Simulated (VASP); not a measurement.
Set up this calculation in VASP 6.6.1, as the native input.

```
Task                   : single point
Functional             : PBE
Potentials or basis    : VASP PAW PBE potentials, release 64 (Ge_d, N)
Cutoff                 : 600 eV
k mesh                 : 5 × 5 × 5
Occupations            : gaussian, width 0.2 eV
Spin                   : no spin polarisation
Dipole correction      : no
Further INCAR settings : ALGO = Normal; EDIFF = 1e-06; NBANDS = 27
```

The structure of GeN lies in POSCAR:

```
GeN
1.0
    4.4179213590      0.0000000000      0.0000000000
    0.0000000000      2.6312264610      2.6341446082
    0.0000000000     -2.6312264610      2.6341446082
Ge N
2 2
Direct
    0.8190875688      0.3407491249      0.8407491249
    0.1809124312      0.8407491249      0.3407491249
    0.0000000000      0.8407480451      0.8407480451
    0.0000000000      0.3407480451      0.3407480451
```

The cell was generated, and may not be a known phase.

These files were run (other wordings do the same):

INCAR

```
SYSTEM = GeN
ALGO     = Normal         ! electronic algorithm
EDIFF    = 1E-6           ! SCF threshold, eV
ENCUT    = 600            ! plane-wave cutoff, eV
GGA      = PE             ! functional
GGA_COMPAT= .FALSE.      
ISIF     = 2              ! what is computed and relaxed
ISMEAR   = 0              ! smearing method
LASPH    = .TRUE.         ! aspherical terms in the spheres
LCHARG   = .TRUE.         ! write CHGCAR
LELF     = .TRUE.         ! ELF
LREAL    = .FALSE.        ! projectors in reciprocal space
LVHAR    = .TRUE.       
LWAVE    = .FALSE.        ! write WAVECAR
NBANDS   = 27             ! bands
NELM     = 120            ! most SCF steps
PREC     = Accurate       ! precision mode
SIGMA    = 0.2            ! smearing width, eV
```

KPOINTS

```
k-points
0
G
  5 5 5
  0 0 0
```

Potentials or basis: VASP PAW PBE potentials, release 64 (Ge_d, N).

Command:

```console
$ cat potpaw_PBE.64/Ge_d/POTCAR potpaw_PBE.64/N/POTCAR > POTCAR
$ mpirun -np 1 vasp_std > vasp.out
```

Results of the run:

- Pressure: 0.0 GPa
- Largest force: 0.007 eV/Å
- Band gap on the k mesh: zero (bands 19 and 20 overlap by 0.63 eV)

It took 52 s on 1 thread of Intel Xeon 8481C (shared host), peak memory 0.19 GiB.
